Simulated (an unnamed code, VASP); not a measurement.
One calculation of Mg2Si, two programs

File POSCAR:

```
Mg2Si
1.0
    0.0000000000      3.1689631853      3.1689631853
    3.1689631853      0.0000000000      3.1689631853
    3.1689631853      3.1689631853      0.0000000000
Si Mg
1 2
Direct
    0.0000000000      0.0000000000      0.0000000000
    0.2500000000      0.2500000000      0.2500000000
    0.7500000000      0.7500000000      0.7500000000
```

Contents of INCAR.step1:

```
ALGO = Normal
EDIFF = 1E-5
ENCUT = 520
GGA = PE
GGA_COMPAT = F
ISIF = 2
ISMEAR = 0
LASPH = T
LCHARG = F
LREAL = F
LWAVE = T
NBANDS = 11
NELM = 120
PREC = Accurate
SIGMA = 0.01
```

Contents of INCAR.step2:

```
ALGO = Normal
EDIFF = 1E-6
ENCUT = 520
GGA = PE
GGA_COMPAT = F
HFSCREEN = 0.2079
ISIF = 2
ISMEAR = 0
ISTART = 1
LASPH = T
LCHARG = F
LHFCALC = T
LREAL = F
LWAVE = F
NBANDS = 11
NELM = 120
PREC = Accurate
PRECFOCK = Normal
SIGMA = 0.01
```

File KPOINTS:

```
k-points
0
Gamma
  4 4 4
```

Input for the unnamed code:

```yaml
crystal:
  lattice:
    - [0.0, 3.1689631853, 3.1689631853]
    - [3.1689631853, 0.0, 3.1689631853]
    - [3.1689631853, 3.1689631853, 0.0]
  atoms:
    - { symbol: Si, position: [0.0, 0.0, 0.0] }
    - { symbol: Mg, position: [0.25, 0.25, 0.25] }
    - { symbol: Mg, position: [0.75, 0.75, 0.75] }
kpoints:
  mp_grid: { grid: [4, 4, 4] }
hamiltonian:
  xc: hse06
scf:
  occupations: { method: fixed }
  n_extra_bands: 4
output:
  forces: true
  stress: true
  eigenvalues: true
  write_density: true
  write_potential: true
  elf: true
  volumetric_format: npy
```

Alike in both runs: task single point; functional HSE06; k mesh 4 × 4 × 4; no spin polarisation.

```csv
,VASP,unnamed code
version,VASP 6.6.1,unnamed code
potentials or method,"VASP PAW PBE potentials, release 64 (Si, Mg)","plane waves, PAW"
plane-wave cutoff (eV),520,420
occupations,"gaussian, width 0.01 eV",fixed
valence electrons in the cell,8,24
```

```tsv
	VASP	unnamed code	unnamed code less VASP
gap on the k mesh at the Fermi level (eV)	0.57	0.57	-0.002
pressure (GPa)	-0.2	0.0	+0.23
```

VASP's potentials hold 8 valence electrons a cell and the unnamed code's 24, so a difference there can come from the potentials and not from the codes. The unnamed code's warnings: stress exchange threshold loose, stress scf threshold loose.

The k mesh is coarse, so the values compare programs but aren't converged.

How long it took:

|  | unnamed code | VASP |
| --- | --- | --- |
| wall time | 26 s | not given |
| run on | 4 threads | 1 core |
| processor | not recorded | AMD EPYC 7R13 (Zen 3) |
| launch command | `dft run input.yaml --threads 4 --pin off --max-ram 3686MiB --backend cpu --events-out ev --progress --plain --runs-dir out` | `mpirun -np 1 vasp_std > vasp.out` |

Each run was timed once on a host shared with other jobs, which can slow it. A time includes anything else that the run computed. The unnamed code was a development build.
